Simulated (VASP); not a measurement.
BaCdSbF: single point with PBE

The system is BaCdSbF.

```
Ba Cd Sb F
1.0
     5.89755    0.45284    0.42837
     1.18107    6.80545    1.31359
     0.38802    0.76259    5.30579
Ba Cd Sb F
2 2 2 2
Direct
  0.08362 0.19395 0.45841
  0.92150 0.86312 0.13680
  0.15634 0.61651 0.71253
  0.64888 0.54316 0.59893
  0.59474 0.93629 0.66312
  0.44673 0.50148 0.17703
  0.27368 0.19890 0.89658
  0.82367 0.29312 0.95924
```

```yaml
Program: VASP 6.6.1
Task: single point
Functional: PBE
Potentials_or_basis: VASP PAW PBE potentials, release 64 (Ba_sv, Cd, Sb, F)
Cutoff: 520 eV
k_mesh: 3 × 2 × 3
Occupations: fermi-dirac, width 0.1 eV
Spin: no spin polarisation
Dipole_correction: no
Further_INCAR_settings: ALGO = Normal; EDIFF = 1e-06; NBANDS = 44
```

The pressure is 5.4 GPa, the largest force is 1.362 eV/Å and the band gap on the k mesh is zero (bands 34 and 35 overlap by 0.02 eV).

Forces in eV/Å, atoms in the order of the input:
```
Ba  -0.097  0.159 -0.400
Ba  -0.127  1.268 -0.481
Cd  -0.214 -0.667 -0.302
Cd  -0.254  0.033  0.164
Sb   0.191 -0.086  0.445
Sb   0.563  0.439  0.593
F   -0.354 -0.184  0.062
F    0.293 -0.962 -0.081
```

Stress tensor (GPa, compression positive):
```
 6.59 -1.84 -0.91
-1.84  5.32  1.14
-0.91  1.14  4.30
```

Levels at points of the mesh, in eV from the Fermi level:
```csv
k point,band 32,band 33,band 34,band 35,band 36,band 37
"(0.00, 0.00, 0.00)",-1.61,-1.00,-0.33,0.60,0.78,1.39
"(0.00, 0.50, 0.00)",-1.62,-1.14,-0.63,0.01,0.61,1.34
```

Wall time 110 s on 1 thread of Intel(R) Xeon(R) Platinum 8375C CPU @ 2.90GHz (Ice Lake), on a shared host, peak memory 0.36 GiB.

Caveat: the k points lie up to 0.49 Å⁻¹ apart; spin-orbit coupling is left out, which moves the levels of the heavy elements.
